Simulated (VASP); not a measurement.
Write the native input for VASP 6.6.1 that does the following.

```yaml
Task: single point
Functional: PBEsol
Potentials_or_basis: VASP PAW PBE potentials, release 64 (O, Ti_sv, Sr_sv)
Cutoff: 520 eV
k_mesh: 5 × 5 × 1
Occupations: gaussian, width 0.05 eV
Spin: no spin polarisation
Dipole_correction: yes
Further_INCAR_settings: LREAL = Auto; ALGO = Normal; EDIFF = 1e-06; NBANDS = 123
```

The structure of Sr2Ti3O8 lies in POSCAR:

```
Sr2Ti3O8
1.0
    5.5043380451      0.0000000000      0.0000000000
    0.0344432879      5.5042302799      0.0000000000
    0.0000000000      0.0000000000     23.1424098445
O Ti Sr
16 6 4
Direct
    0.7500000000      0.2500000000      0.3270125814
    0.2500000000      0.2500000000      0.3341386745
    0.7500000000      0.7500000000      0.3341386745
    0.2500000000      0.7500000000      0.3377883571
    0.5211381075      0.4788618925      0.4159586983
    0.9788618925      0.0211381075      0.4159586983
    0.2500000000      0.7500000000      0.4921420955
    0.7500000000      0.7500000000      0.5000000766
    0.2500000000      0.2500000000      0.5000000766
    0.7500000000      0.2500000000      0.5078580296
    0.0211381507      0.9788618493      0.5840413012
    0.4788618493      0.5211381507      0.5840413012
    0.7500000000      0.2500000000      0.6622115999
    0.2500000000      0.2500000000      0.6658612987
    0.7500000000      0.7500000000      0.6658612987
    0.2500000000      0.7500000000      0.6729874073
    0.5038120182      0.4961879818      0.3369025335
   -0.0038120182      0.0038120182      0.3369025335
    0.0000000091     -0.0000000091      0.5000000291
    0.4999999909      0.5000000091      0.5000000291
    0.4961879691      0.5038120309      0.6630974676
    0.0038120309     -0.0038120309      0.6630974676
    0.0024534962      0.5024534962      0.4112438837
    0.4975465038     -0.0024534962      0.4112438837
    0.5024534762      0.0024534762      0.5887560015
   -0.0024534762      0.4975465238      0.5887560015
```

The input as run:

INCAR

```
ALGO = Normal
DIPOL = 0.5 0.5 0.500
EDIFF = 1E-6
ENCUT = 520
GGA = PS
IDIPOL = 3
ISIF = 2
ISMEAR = 0
LASPH = True
LCHARG = False
LDIPOL = True
LREAL = Auto
LWAVE = False
NBANDS = 123
NELM = 100
PREC = Accurate
SIGMA = 0.05
```

KPOINTS

```
k-points
0
Gamma
  5 5 1
```

Potentials or basis: VASP PAW PBE potentials, release 64 (O, Ti_sv, Sr_sv).

Launch:

```sh
$ cat potpaw_PBE.64/O/POTCAR potpaw_PBE.64/Ti_sv/POTCAR potpaw_PBE.64/Sr_sv/POTCAR > POTCAR
$ mpirun -np 1 vasp_std > vasp.out
```

It gave:

* Largest force: 0.082 eV/Å
* Band gap on the k mesh: 1.16 eV

Caveat: the PAW data sets were made with another functional, which shifts forces and pressure a little.

Run time: 42 min on 1 thread of Oxide Virtual Turin-like Processor, on a shared host, peak memory 0.89 GiB.
